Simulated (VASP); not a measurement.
Set up this calculation in VASP 6.6.1, as the native input.

```
Task                   : single point
Functional             : r2SCAN
Potentials or basis    : VASP PAW PBE potentials, release 64 (C)
Cutoff                 : 660 eV
k mesh                 : 12 × 12 × 12
Occupations            : gaussian, width 0.01 eV
Spin                   : no spin polarisation
Dipole correction      : no
Further INCAR settings : ALGO = Normal; EDIFF = 1e-06; NBANDS = 11
```

The system is C.

```
CELL_PARAMETERS angstrom
0.00000 1.78350 1.78350
1.78350 0.00000 1.78350
1.78350 1.78350 0.00000
ATOMIC_POSITIONS crystal
C 0.00000 0.00000 0.00000
C 0.25000 0.25000 0.25000
```

The input as run:

POSCAR

```
C
1.0
    0.0000000000      1.7835000000      1.7835000000
    1.7835000000      0.0000000000      1.7835000000
    1.7835000000      1.7835000000      0.0000000000
C
2
Direct
    0.0000000000      0.0000000000      0.0000000000
    0.2500000000      0.2500000000      0.2500000000
```

INCAR.step1

```
SYSTEM = C
  PREC = Accurate
  ENCUT = 660
  ISMEAR = 0
  SIGMA = 0.01
  LREAL = .FALSE.
  LASPH = .TRUE.
  NELM = 120
  NBANDS = 11
  GGA = PE
  ALGO = Normal
  EDIFF = 1E-5
  LWAVE = .TRUE.
  LCHARG = .FALSE.
  GGA_COMPAT = .FALSE.
```

INCAR.step2

```
SYSTEM = C
  PREC = Accurate
  ENCUT = 660
  EDIFF = 1E-6
  ISMEAR = 0
  SIGMA = 0.01
  LREAL = .FALSE.
  LASPH = .TRUE.
  NELM = 120
  ALGO = Normal
  ISIF = 2
  LWAVE = .FALSE.
  LCHARG = .FALSE.
  METAGGA = R2SCAN
  LMIXTAU = .TRUE.
  NBANDS = 11
  ISTART = 1
  GGA_COMPAT = .FALSE.
```

KPOINTS

```
Automatic mesh
0
G
  12 12 12
  0 0 0
```

Potentials or basis: VASP PAW PBE potentials, release 64 (C).

Run with:

```console
$ cat potpaw_PBE.64/C/POTCAR > POTCAR
$ cp INCAR.step1 INCAR
$ mpirun -np 1 vasp_std > vasp.out
$ cp INCAR.step2 INCAR
$ mpirun -np 1 vasp_std > vasp.out
```

It gave:

- Pressure: -2.4 GPa
- Band gap on the k mesh: 4.34 eV (least direct gap 5.84 eV)

Caveat: the PAW data sets were made with another functional, which shifts forces and pressure a little.

Run time: 42 s on 1 thread of Intel Xeon 8481C, with other jobs on the host, peak memory 0.14 GiB.
